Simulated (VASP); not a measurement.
## FeO: single point with RPBE+D4+U

The system is FeO.

```
CELL_PARAMETERS angstrom
0.00000 2.16093 2.16093
2.16093 0.00000 2.16093
2.16093 2.16093 0.00000
ATOMIC_POSITIONS crystal
Fe 0.00000 0.00000 0.00000
O 0.50000 0.50000 0.50000
```

```
Program                : VASP 6.6.1
Task                   : single point
Functional             : RPBE
Dispersion             : D4
Potentials or basis    : VASP PAW PBE potentials, release 64 (Fe, O)
Cutoff                 : 600 eV
k mesh                 : 10 × 10 × 10
Occupations            : gaussian, width 0.05 eV
Spin                   : collinear spin, ferromagnetic start
Starting moments       : [3.84, 0.22] μB
Hubbard terms          : Fe d U = 4.0 eV
Dipole correction      : no
Further INCAR settings : ALGO = Normal; EDIFF = 1e-06; NBANDS = 18
```

```yaml
Pressure: -5.4 GPa
Band_gap_on_the_k_mesh: zero (filled and empty bands overlap)
Net_moment: 4.00 μB per cell
Site_moments: Fe +3.82; O +0.20 μB
Valence_electrons_inside_the_program's_atomic_spheres: Fe 6.71; O 5.02
Dispersion_energy_per_atom: -0.707 eV
```

Levels at points of the mesh, in eV from the Fermi level:
Spin up:
```
           k point  band 7  band 8  band 9  band 10  band 11  band 12
(0.00, 0.00, 0.00)   -4.08   -4.08   -4.08    -0.37    15.10    15.18
(0.50, 0.00, 0.00)   -4.72   -1.91   -1.91     3.67     7.95    12.02
(0.50, 0.50, 0.00)   -5.55   -5.26   -5.26     4.69     8.40     9.16
```
Spin down:
| k point | band 3 | band 4 | band 5 | band 6 | band 7 | band 8 |
| --- | --- | --- | --- | --- | --- | --- |
| (0.00, 0.00, 0.00) | -3.69 | -3.69 | -0.72 | -0.72 | -0.72 | 0.31 |
| (0.50, 0.00, 0.00) | -5.21 | -5.21 | 0.42 | 0.42 | 0.54 | 3.37 |
| (0.50, 0.50, 0.00) | -4.87 | -4.87 | -2.13 | 0.75 | 0.75 | 1.67 |

Eigenvalues of the final occupation matrices:
```
    site  spin  trace               eigenvalues
site 1 d     1   4.93  0.97 0.97 0.97 1.01 1.01
site 1 d     2   1.15  0.11 0.11 0.31 0.31 0.31
```

Wall time 41 s on 1 thread of Intel Xeon 8481C (shared host), peak memory 0.17 GiB.

Caveat: the cell stands under tension; the PAW data sets were made with another functional, which shifts forces and pressure a little; a cell with one magnetic atom can't hold antiferromagnetic order, which such compounds often take. The state reached can hang on the start; a lower one may exist.
